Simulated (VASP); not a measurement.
# GeW (CsCl type) (Pm-3m) in VASP: further runs, part 2 of 2

VASP 6.6.1.

## 3. Single point, PBE (14.63 Å³/atom)

This run uses another cell than the first one, of 14.63 Å³/atom.

Input file INCAR:

```
PREC     = Accurate       # precision mode
ENCUT    = 500            # plane-wave cutoff, eV
EDIFF    = 1E-6           # SCF threshold, eV
ISMEAR   = -1             # smearing method
SIGMA    = 0.05           # smearing width, eV
LREAL    = False          # projectors in reciprocal space
LASPH    = True           # aspherical terms in the spheres
NELM     = 120            # most SCF steps
ALGO     = Normal         # electronic algorithm
ISIF     = 2              # what is computed and relaxed
LWAVE    = False          # write WAVECAR
LCHARG   = True           # write CHGCAR
GGA      = PE             # functional
LELF     = True           # ELF
LVHAR    = True         
NBANDS   = 21             # bands
GGA_COMPAT= False
```

Input file KPOINTS:

```
Automatic mesh
0
Gamma
  14 14 14
```

Input file POSCAR:

```
GeW
1.0
    3.0815158092      0.0000000000      0.0000000000
    0.0000000000      3.0815158092      0.0000000000
    0.0000000000      0.0000000000      3.0815158092
W Ge
1 1
Direct
    0.0000000000      0.0000000000      0.0000000000
    0.5000000000      0.5000000000      0.5000000000
```

Potentials or basis: VASP PAW PBE potentials, release 64 (W_sv, Ge_d).

Started as:

```sh
cat potpaw_PBE.64/W_sv/POTCAR potpaw_PBE.64/Ge_d/POTCAR > POTCAR
mpirun -np 1 vasp_std > vasp.out
```

OUTCAR:

```text
PREC = Accurate
   ENCUT = 500
   EDIFF = 1E-6
   ISMEAR = -1
   LREAL = False
   LASPH = True
   NELM = 120
   ISIF = 2
   GGA = PE

 ion  position               nearest neighbor table
   1  0.000  0.000  0.000-   2 2.67   2 2.67   2 2.67   2 2.67   2 2.67   2 2.67   2 2.67   2 2.67

   2  0.500  0.500  0.500-   1 2.67   1 2.67   1 2.67   1 2.67   1 2.67   1 2.67   1 2.67   1 2.67

  LATTYP: Found a simple cubic cell.
 ALAT       =     3.0815158092

  Lattice vectors:

 A1 = (   3.0815158092,   0.0000000000,   0.0000000000)
 A2 = (   0.0000000000,   3.0815158092,   0.0000000000)
 A3 = (   0.0000000000,   0.0000000000,   3.0815158092)

Analysis of symmetry for initial positions (statically):
=====================================================================
 Subroutine PRICEL returns:
 Original cell was already a primitive cell.

 Routine SETGRP: Setting up the symmetry group for a
 simple cubic supercell.

 Subroutine GETGRP returns: Found 48 space group operations
 (whereof 48 operations were pure point group operations)
 out of a pool of 48 trial point group operations.

The static configuration has the point symmetry O_h .
[... 157 lines left out ...]
  free energy    TOTEN  =       -16.57982293 eV

  energy without entropy =      -16.56322942  energy(sigma->0) =      -16.57152617

 E-fermi :  10.9973     XC(G=0): -13.3997

 val. band max:       10.9939040291   @ k =   0.5000   0.5000   0.0714
 cond. band min:      11.0129348078   @ k =   0.4286   0.4286   0.2143
 fundamental gap:      0.0190307787
 Fermi energy:        10.9972689568

 k-point     1 :       0.0000    0.0000    0.0000
  band No.  band energies     occupation
      1     -62.9451      2.00000
      2     -27.0736      2.00000
      3     -27.0736      2.00000
      4     -27.0736      2.00000
      5     -13.4462      2.00000
      6     -13.4462      2.00000
[... 565 lines left out ...]
     20      21.5643      0.00000
     21      24.6318      0.00000

 [... further k-points ...]

------------------------ aborting loop because EDIFF is reached ----------------------------------------

  FORCE on cell =-STRESS in cart. coord.  units (eV):
  Direction    XX          YY          ZZ          XY          YZ          ZX
  --------------------------------------------------------------------------------------
  -------------------------------------------------------------------------------------
  Total        2.2358355      2.2358355      2.2358355      0.0000000     -0.0000000      0.0000000
  in kB      122.4213675    122.4213675    122.4213675      0.0000000     -0.0000000      0.0000000
  external PRESSURE =     122.4213675 kB  Pullay stress =       0.0000000 kB

 VOLUME and BASIS-vectors are now :
 -----------------------------------------------------------------------------
  energy-cutoff  :      500.00
  volume of cell :       29.26
      direct lattice vectors                 reciprocal lattice vectors
     3.081515809  0.000000000  0.000000000     0.324515616  0.000000000  0.000000000
     0.000000000  3.081515809  0.000000000     0.000000000  0.324515616  0.000000000
     0.000000000  0.000000000  3.081515809     0.000000000  0.000000000  0.324515616

 POSITION                                       TOTAL-FORCE (eV/Angst)
 -----------------------------------------------------------------------------------
      0.00000      0.00000      0.00000         0.000000      0.000000      0.000000
      1.54076      1.54076      1.54076         0.000000      0.000000      0.000000
 -----------------------------------------------------------------------------------
    total drift:                                0.000000      0.000000     -0.000000

  FREE ENERGIE OF THE ION-ELECTRON SYSTEM (eV)
  ---------------------------------------------------
  free  energy   TOTEN  =       -16.5798229251 eV

  energy  without entropy=      -16.5632294153  energy(sigma->0) =      -16.57152617
```

OSZICAR:

```text
N       E                     dE             d eps       ncg     rms          rms(c)
DAV:   1     0.202095041257E+03    0.20210E+03   -0.13742E+04  6013   0.305E+03
DAV:   2    -0.447340838614E+00   -0.20254E+03   -0.19545E+03  5210   0.583E+02
DAV:   3    -0.171605893512E+02   -0.16713E+02   -0.16443E+02  5675   0.114E+02
DAV:   4    -0.174507769392E+02   -0.29019E+00   -0.28987E+00  5547   0.156E+01
DAV:   5    -0.174541233052E+02   -0.33464E-02   -0.33463E-02  5709   0.195E+00    0.205E+01
DAV:   6    -0.166532306985E+02    0.80089E+00   -0.18450E+00  5991   0.107E+01    0.647E+00
DAV:   7    -0.165960032108E+02    0.57227E-01   -0.80632E-02  6589   0.457E+00    0.294E+00
DAV:   8    -0.165805677826E+02    0.15435E-01   -0.20420E-02  6662   0.154E+00    0.175E-01
DAV:   9    -0.165798445062E+02    0.72328E-03   -0.23031E-03  5818   0.859E-01    0.578E-02
DAV:  10    -0.165798199880E+02    0.24518E-04   -0.48772E-05  6334   0.685E-02    0.342E-02
DAV:  11    -0.165798230755E+02   -0.30874E-05   -0.16178E-05  6459   0.623E-02    0.126E-02
DAV:  12    -0.165798229251E+02    0.15034E-06   -0.89611E-07  3294   0.124E-02
   1 F= -.16579823E+02 E0= -.16571526E+02  d E =-.165935E-01
```

stdout:

```text
POSCAR found type information on POSCAR W Ge
 POSCAR found :  2 types and       2 ions
 scaLAPACK will be used
 LDA part: xc-table for (Slater+PW92), standard interpolation
 POSCAR, INCAR and KPOINTS ok, starting setup
 FFT: planning ... GRIDC
 FFT: planning ... GRID_SOFT
 FFT: planning ... GRID
 WAVECAR not read
 entering main loop
```

Wall time 40 s (1 thread of Intel Xeon 8481C, shared host); peak memory 0.19 GiB.

Results:

```yaml
Free_energy: -16.5798 eV
Pressure: 12.2 GPa
Band_gap_on_the_k_mesh: zero (bands 14 and 15 overlap by 4.54 eV)
```

Levels at points of the mesh, in eV from the Fermi level:
| k point | band 12 | band 13 | band 14 | band 15 | band 16 | band 17 |
| --- | --- | --- | --- | --- | --- | --- |
| (0.00, 0.00, 0.00) | -3.54 | 1.68 | 1.68 | 1.68 | 2.33 | 2.33 |
| (0.50, 0.00, 0.00) | -2.71 | -1.98 | -1.98 | 1.94 | 3.60 | 6.98 |
| (0.50, 0.50, 0.00) | -3.83 | -3.50 | -0.25 | -0.25 | 3.65 | 4.18 |
| (0.50, 0.50, 0.50) | -6.18 | -5.19 | 3.77 | 3.77 | 3.77 | 3.82 |

Caveat: the cell stands under pressure; spin-orbit coupling is left out, which moves the levels of the heavy elements.
